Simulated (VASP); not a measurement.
# HfS2 in VASP: further runs

Runs on HfS2. Level: PBE. Tasks: single point.

All numbers are computed with VASP 6.6.1; they aren't measurements. Logs are shortened: lines on timing, memory, paths and dates and some standing lists are left out, and cuts for length are marked.

### 1 The cell of the first run

The cell holds a slab with vacuum, 3 atoms: a = 3.649 Å, b = 3.649 Å, c = 30.430 Å, α = 90.00°, β = 90.00°, γ = 120.00°.

### 2 Single point, PBE

Contents of INCAR:

```
SYSTEM = HfS2
ALGO     = Normal         ! electronic algorithm
DIPOL    = 0.5 0.5 0.296
EDIFF    = 1E-6           ! SCF threshold, eV
ENCUT    = 400            ! plane-wave cutoff, eV
GGA      = PE             ! functional
GGA_COMPAT= .False.      
IDIPOL   = 3            
ISIF     = 2              ! what is computed and relaxed
ISMEAR   = 0              ! smearing method
LASPH    = .True.         ! aspherical terms in the spheres
LCHARG   = .False.        ! write CHGCAR
LDIPOL   = .True.       
LREAL    = .False.        ! projectors in reciprocal space
LWAVE    = .False.        ! write WAVECAR
NBANDS   = 18             ! bands
NELM     = 120            ! most SCF steps
NELMDL   = -8           
PREC     = Accurate       ! precision mode
SIGMA    = 0.01           ! smearing width, eV
```

Contents of KPOINTS:

```
k-points
0
Gamma
  6 6 1
  0 0 0
```

Contents of POSCAR:

```
HfS2
1.0
    3.6489762834      0.0000000000      0.0000000000
   -1.8244881417      3.1601061592      0.0000000000
    0.0000000000      0.0000000000     30.4302746848
Hf S
1 2
Direct
    0.0000000000      0.0000000000      0.2957580927
    0.3333333333      0.6666666667      0.3428010990
    0.6666666667      0.3333333333      0.2487150863
```

Potentials or basis: VASP PAW PBE potentials, release 64 (Hf_pv, S).

The run is started by

```
> cat potpaw_PBE.64/Hf_pv/POTCAR potpaw_PBE.64/S/POTCAR > POTCAR
> mpirun -np 1 vasp_std > vasp.out
```

OUTCAR:

```text
SYSTEM = HfS2
   EDIFF = 1E-6
   ENCUT = 400
   GGA = PE
   ISIF = 2
   ISMEAR = 0
   LASPH = .True.
   LREAL = .False.
   NELM = 120
   NELMDL = -8
   PREC = Accurate

 ion  position               nearest neighbor table
   1  0.000  0.000  0.296-   2 2.55   2 2.55   2 2.55   3 2.55   3 2.55   3 2.55
   2  0.333  0.667  0.343-   1 2.55   1 2.55   1 2.55
   3  0.667  0.333  0.249-   1 2.55   1 2.55   1 2.55

  LATTYP: Found a hexagonal cell.
 ALAT       =     3.6489762834
 C/A-ratio  =     8.3394005117

  Lattice vectors:

 A1 = (   3.6489762834,   0.0000000000,   0.0000000000)
 A2 = (  -1.8244881417,   3.1601061592,   0.0000000000)
 A3 = (   0.0000000000,   0.0000000000,  30.4302746848)

Analysis of symmetry for initial positions (statically):
=====================================================================
 Subroutine PRICEL returns:
 Original cell was already a primitive cell.

 Routine SETGRP: Setting up the symmetry group for a
 hexagonal supercell.

 Subroutine GETGRP returns: Found 12 space group operations
 (whereof  6 operations were pure point group operations)
 out of a pool of 24 trial point group operations.

The static configuration has the point symmetry C_3v.
 The point group associated with its full space group is D_3d.

Analysis of symmetry for dynamics (positions and initial velocities):
=====================================================================
 Subroutine PRICEL returns:
 Original cell was already a primitive cell.

 Routine SETGRP: Setting up the symmetry group for a
 hexagonal supercell.

 Subroutine GETGRP returns: Found 12 space group operations
 (whereof  6 operations were pure point group operations)
 out of a pool of 24 trial point group operations.

The dynamic configuration has the point symmetry C_3v.
 The point group associated with its full space group is D_3d.

 Subroutine INISYM returns: Found 12 space group operations
 (whereof  6 operations are pure point group operations),
 and found     1 'primitive' translations

----------------------------------------------------------------------------------------

                                     Primitive cell

  volume of cell :     350.8961

  direct lattice vectors                    reciprocal lattice vectors
     3.648976283  0.000000000  0.000000000     0.274049465  0.158222533  0.000000000
    -1.824488142  3.160106159  0.000000000     0.000000000  0.316445065  0.000000000
[... 75 lines left out ...]
   ISIF   =      2    stress and relaxation
   ISYM   =      2    0-nonsym 1-usesym 2-fastsym
   POTIM  = 0.5000    time-step for ionic-motion
   TEBEG  =    0.0;   TEEND  =   0.0 temperature during run
   PSTRESS=    0.0 pullay stress
   NELECT =      22.0000    total number of electrons
   NUPDOWN=      -1.0000    fix difference up-down
   EMIN   =  10.00;   EMAX   =-10.00  energy-range for DOS
   EFERMI =   0.00;   METHOD = LEGACY
   ISMEAR =     0;   SIGMA  =   0.01  broadening in eV -4-tet -1-fermi 0-gaus
   EFERMI_NEDOS =   21; number of points for ismear=-14 and -15
   IALGO  =     38    algorithm
   IMIX   =      4    mixing-type and parameters
     AMIX     =   0.40;   BMIX     =  1.00
     AMIX_MAG =   1.60;   BMIX_MAG =  1.00
  volume/ion in A,a.u.               =     116.97       789.32
  Fermi-wavevector in a.u.,A,eV,Ry     =   0.650364  1.229009  5.754894  0.422973
  Thomas-Fermi vector in A             =   1.719618
   LORBIT       =      0    0 simple, 1 ext, 2 COOP (PROOUT), +10 PAW based schemes
   GGA     = PE    functional components
   LHFCALC =     F    Hartree Fock is set to
   AEXX    =    0.0000 exact exchange contribution
   IVDW    =     0    specifies the selected vdW correction
   LEPSILON=     F    determine dielectric tensor
   LRPA    =     F    only Hartree local field effects (RPA)
 non-spin polarized calculation
 Gauss-broadening in eV      SIGMA  =   0.01
  energy-cutoff  :      400.00
  volume of cell :      350.90
 maximum number of plane-waves:      6438
 NGX is ok and might be reduce to    24
   NGX = 11   NGY = 11   NGZ = 99

 dipolmoment           0.000000      0.000000     -0.000008 electrons x Angstroem

 number of electron      22.0000001 magnetization

 dipolmoment           0.000000      0.000000      0.000003 electrons x Angstroem

 Free energy of the ion-electron system (eV)
  ---------------------------------------------------
  ext. energy  EPLUGINS =         0.00000000
  ---------------------------------------------------
  free energy    TOTEN  =       -22.91118905 eV

  energy without entropy =      -22.91118905  energy(sigma->0) =      -22.91118905

 E-fermi :  -4.5241     XC(G=0):  -2.1828

 val. band max:       -4.5878534247   @ k =   0.0000   0.0000   0.0000
 cond. band min:      -3.2359803249   @ k =   0.5000   0.0000   0.0000
 fundamental gap:      1.3518730998
 Fermi energy:        -4.5241045696

 k-point     1 :       0.0000    0.0000    0.0000
  band No.  band energies     occupation
      1     -35.2407      2.00000
      2     -35.1253      2.00000
      3     -35.1253      2.00000
      4     -17.3627      2.00000
      5     -15.9453      2.00000
      6      -8.5721      2.00000
[... 124 lines left out ...]
      5     -15.9194      2.00000
      6      -8.2819      2.00000
[... 10 lines left out ...]
     17       3.4507      0.00000
     18       4.5544      0.00000

------------------------ aborting loop because EDIFF is reached ----------------------------------------

 vacuum level on the upper side and lower side of the slab       (xc-potential included)        -0.007        -0.007

  FORCE on cell =-STRESS in cart. coord.  units (eV):
  Direction    XX          YY          ZZ          XY          YZ          ZX
  --------------------------------------------------------------------------------------
  -------------------------------------------------------------------------------------
  Total        0.1618629      0.1618629      0.3114949      0.0000000     -0.0000000      0.0000000
  in kB        0.7390592      0.7390592      1.4222728      0.0000000     -0.0000000      0.0000000
  external PRESSURE =       0.9667971 kB  Pullay stress =       0.0000000 kB

 VOLUME and BASIS-vectors are now :
 -----------------------------------------------------------------------------
  energy-cutoff  :      400.00
  volume of cell :      350.90
      direct lattice vectors                 reciprocal lattice vectors
     3.648976283  0.000000000  0.000000000     0.274049465  0.158222533  0.000000000
    -1.824488142  3.160106159  0.000000000     0.000000000  0.316445065  0.000000000
     0.000000000  0.000000000 30.430274685     0.000000000  0.000000000  0.032862010

 POSITION                                       TOTAL-FORCE (eV/Angst)
 -----------------------------------------------------------------------------------
      0.00000      0.00000      9.00000         0.000000      0.000000      0.000000
     -0.00000      2.10674     10.43153         0.000000     -0.000000      0.117685
      1.82449      1.05337      7.56847        -0.000000      0.000000     -0.117685
 -----------------------------------------------------------------------------------
    total drift:                                0.000000     -0.000000      0.000032

  FREE ENERGIE OF THE ION-ELECTRON SYSTEM (eV)
  ---------------------------------------------------
  free  energy   TOTEN  =       -22.9111890504 eV

  energy  without entropy=      -22.9111890504  energy(sigma->0) =      -22.91118905

 vacuum level on the upper side and lower side of the slab         1.816         1.816
```

It took 54 s on 1 thread of Intel Xeon 8481C, shared host; peak memory 0.32 GiB.

What came out:

| Quantity | Value |
| --- | --- |
| Free energy | -22.9112 eV |
| Largest force | 0.118 eV/Å |
| Band gap on the k mesh | 1.35 eV (least direct gap 2.09 eV) |

Forces on the atoms (eV/Å):
```
Hf   0.000  0.000  0.000
S    0.000  0.000  0.118
S    0.000  0.000 -0.118
```

Levels at points of the mesh, in eV from the valence-band top:
| k point | band 8 | band 9 | band 10 | band 11 | band 12 | band 13 | band 14 | band 15 |
| --- | --- | --- | --- | --- | --- | --- | --- | --- |
| (0.00, 0.00, 0.00) | -2.63 | -0.81 | 0.00 | 0.00 | 2.09 | 2.09 | 2.87 | 5.37 |
| (0.50, 0.00, 0.00) | -2.38 | -2.21 | -1.23 | -1.05 | 1.35 | 4.10 | 4.13 | 6.31 |

Caveat: spin-orbit coupling is left out, which moves the levels of the heavy elements.

### 3 Single point, PBE

Contents of INCAR:

```
  PREC = Accurate
  ENCUT = 400
  EDIFF = 1E-6
  ISMEAR = 0
  SIGMA = 0.01
  LREAL = F
  LASPH = T
  NELM = 120
  ALGO = Normal
  ISIF = 2
  LWAVE = F
  LCHARG = F
  LDIPOL = T
  IDIPOL = 3
  DIPOL = 0.5 0.5 0.296
  GGA = PE
  NBANDS = 18
  GGA_COMPAT = F
  NELMDL = -8
```

Contents of KPOINTS:

```
Automatic mesh
0
Gamma
  6 6 1
```

POSCAR is that of step 2.

Potentials or basis: VASP PAW PBE potentials, release 64 (Hf_pv, S).

The run is started by

```
> cat potpaw_PBE.64/Hf_pv/POTCAR potpaw_PBE.64/S/POTCAR > POTCAR
> mpirun -np 1 vasp_std > vasp.out
```

It took 81 s on 1 thread of Intel Xeon 8481C, shared host; peak memory 0.32 GiB.

The run converged. Its results:

```yaml
Free_energy: -22.9112 eV
Largest_force: 0.118 eV/Å
Band_gap_on_the_k_mesh: 1.35 eV (least direct gap 2.09 eV)
```

Forces in eV/Å, atoms in the order of the input:
```
Hf   0.000  0.000  0.000
S    0.000  0.000  0.118
S    0.000  0.000 -0.118
```

Levels at points of the mesh, in eV from the valence-band top:
```csv
k point,band 9,band 10,band 11,band 12,band 13,band 14
"(0.00, 0.00, 0.00)",-0.81,0.00,0.00,2.09,2.09,2.87
"(0.50, 0.00, 0.00)",-2.21,-1.23,-1.05,1.35,4.10,4.13
```

Caveat: spin-orbit coupling is left out, which moves the levels of the heavy elements.

### 4 Single point, PBE, non-collinear spin, zero start, spin-orbit coupling

Contents of INCAR:

```
SYSTEM = HfS2
PREC     = Accurate       ! precision mode
ENCUT    = 400            ! plane-wave cutoff, eV
EDIFF    = 1E-6           ! SCF threshold, eV
ISMEAR   = 0              ! smearing method
SIGMA    = 0.01           ! smearing width, eV
LREAL    = .False.        ! projectors in reciprocal space
LASPH    = .True.         ! aspherical terms in the spheres
NELM     = 200            ! most SCF steps
ALGO     = Normal         ! electronic algorithm
ISIF     = 2              ! what is computed and relaxed
LWAVE    = .False.        ! write WAVECAR
LCHARG   = .True.         ! write CHGCAR
MAGMOM   = 0 0 0 0 0 0 0 0 0 ! initial moments
LORBIT   = 11             ! projections on sites
LSORBIT  = .True.         ! spin-orbit coupling
GGA_COMPAT= .False.      
LORBMOM  = .True.       
LMAXMIX  = 4              ! l up to which the mixer works
LDIPOL   = .True.       
IDIPOL   = 3            
DIPOL    = 0.5 0.5 0.296
GGA      = PE             ! functional
LVHAR    = .True.       
LVACPOTAV= .True.       
NBANDS   = 35             ! bands
NELMDL   = -8
```

Contents of KPOINTS:

```
Automatic mesh
0
Gamma
  6 6 1
  0 0 0
```

POSCAR is that of step 3.

The run is started by

```
> cat potpaw_PBE.64/Hf_pv/POTCAR potpaw_PBE.64/S/POTCAR > POTCAR
> mpirun -np 1 vasp_ncl > vasp.out
```

It took 5.1 min on 1 thread of Intel Xeon (Emerald Rapids), shared host; peak memory 0.8 GiB.

The run converged. Its results:

- Free energy: -23.5618 eV
- Largest force: 0.119 eV/Å
- Net moment: 0.00 μB per cell
- Valence electrons inside the program's atomic spheres: Hf 8.31; S 3.77

Forces in eV/Å, atoms in the order of the input:
```
Hf   0.000  0.000  0.000
S    0.000  0.000  0.119
S    0.000  0.000 -0.119
```

Moments on the atoms (μB; x, y, z):
```
Hf  0.00 0.00 0.00
S   0.00 0.00 0.00
S   0.00 0.00 0.00
```
